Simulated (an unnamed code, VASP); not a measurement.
# Two plane-wave programs on DyNb

```
CELL_PARAMETERS angstrom
0.00000 2.92933 2.92933
2.92933 0.00000 2.92933
2.92933 2.92933 0.00000
ATOMIC_POSITIONS crystal
Dy 0.00000 0.00000 0.00000
Nb 0.50000 0.50000 0.50000
```

Alike in both runs: task single point; functional PBE; k mesh 7 × 7 × 7; no spin polarisation.

```csv
,VASP,unnamed code
version,VASP 6.6.1,unnamed code
potentials or method,"VASP PAW PBE potentials, release 64 (Dy, Nb_sv)",PAW plane waves
plane-wave cutoff (eV),600,420
occupations,"fermi-dirac, width 0.1 eV",fermi-dirac
valence electrons in the cell,33,33
```

|  | VASP | unnamed code | unnamed code less VASP |
| --- | --- | --- | --- |
| pressure (GPa) | -4.6 | -4.7 | -0.07 |

Spin-orbit coupling is off throughout.
